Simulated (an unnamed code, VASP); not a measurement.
**One calculation of AlN, two programs**

Contents of INCAR:

```
  PREC = Accurate
  ENCUT = 520
  EDIFF = 1E-6
  ISMEAR = 0
  SIGMA = 0.05
  LREAL = False
  LASPH = True
  NELM = 100
  ALGO = Normal
  ISIF = 2
  LWAVE = False
  LCHARG = False
  GGA = PS
  NBANDS = 26
```

KPOINTS

```
Automatic mesh
0
Gamma
  8 8 8
```

Contents of POSCAR:

```
AlN
1.0
   -3.1135599857      0.0000000000      0.0000000000
    0.0000000000      5.3928440876      0.0000000000
    1.5567799928     -2.6964220438     -4.9833504711
Al N
4 4
Direct
    1.0162030218      0.3325782749      0.9984898831
    0.5162030218      0.8325782749      0.9984898831
    0.2322868613      0.9159116082      0.4984898831
    0.7322868613      0.4159116082      0.4984898831
    0.7931050336      0.1415883918      0.6165101169
    0.2931050336      0.6415883918      0.6165101169
    0.0734050833      0.7249217251      0.1165101169
    0.5734050833      0.2249217251      0.1165101169
```

Input for the unnamed code:

```yaml
crystal:
  lattice:
    - [-3.1135599857, 0.0, 0.0]
    - [0.0, 5.3928440876, 0.0]
    - [1.5567799928, -2.6964220438, -4.9833504711]
  atoms:
    - { symbol: Al, position: [1.0162030218, 0.3325782749, 0.9984898831] }
    - { symbol: Al, position: [0.5162030218, 0.8325782749, 0.9984898831] }
    - { symbol: Al, position: [0.2322868613, 0.9159116082, 0.4984898831] }
    - { symbol: Al, position: [0.7322868613, 0.4159116082, 0.4984898831] }
    - { symbol: "N", position: [0.7931050336, 0.1415883918, 0.6165101169] }
    - { symbol: "N", position: [0.2931050336, 0.6415883918, 0.6165101169] }
    - { symbol: "N", position: [0.0734050833, 0.7249217251, 0.1165101169] }
    - { symbol: "N", position: [0.5734050833, 0.2249217251, 0.1165101169] }
basis:
  ecutwfc: 520.0
kpoints:
  mp_grid: { grid: [8, 8, 8] }
hamiltonian:
  xc: pbesol
  pseudopotentials: { kind: paw, paw: { folder: soft_1 } }
scf:
  occupations: { method: gaussian, width: 0.05 }
output:
  forces: true
  stress: true
  eigenvalues: true
```

Change from the starting cell: mode 4 frozen in at -0.053 Å and mode 15 at +0.000 Å (largest displacements).

Alike in both runs: task single point; functional PBEsol; k mesh 8 × 8 × 8; occupations gaussian, width 0.05 eV; no spin polarisation.

|  | VASP | unnamed code |
| --- | --- | --- |
| version | VASP 6.6.1 | unnamed code |
| potentials or method | VASP PAW PBE potentials, release 64 (Al, N) | scalar-relativistic, plane waves, PAW |
| plane-wave cutoff (eV) | 520 | 520 |
| valence electrons in the cell | 32 | 32 |

|  | VASP | unnamed code | unnamed code less VASP |
| --- | --- | --- | --- |
| gap on the k mesh at the Fermi level (eV) | 4.08 | 4.06 | -0.016 |
| least direct gap on the mesh (eV) | 4.08 | 4.06 | -0.016 |
| pressure (GPa) | -0.1 | -0.1 | -0.02 |
| traceless stress, the component that is largest in VASP (GPa) | -0.18 | -0.18 | -0.002 |
| rms of the force components (eV/Å) | 0.131 | 0.131 | -0.0005 |

VASP's potentials were made for PBE, not for PBEsol, and the unnamed code warns of the same on its side. Atom by atom the forces differ by 0.001 eV/Å (rms over components).

How long it took:

- unnamed code: 15 s of wall time on 2 threads of an Arm Neoverse V1, started by `dft run input.yaml --threads 2 --pin off --max-ram 4096MiB --backend cpu --events-out ev --progress --plain --runs-dir out`.

Each time is that of a single run on a shared host, so it is rough. A run may also have computed things that aren't shown. The unnamed code was a development build. These times show the scale of the cost.
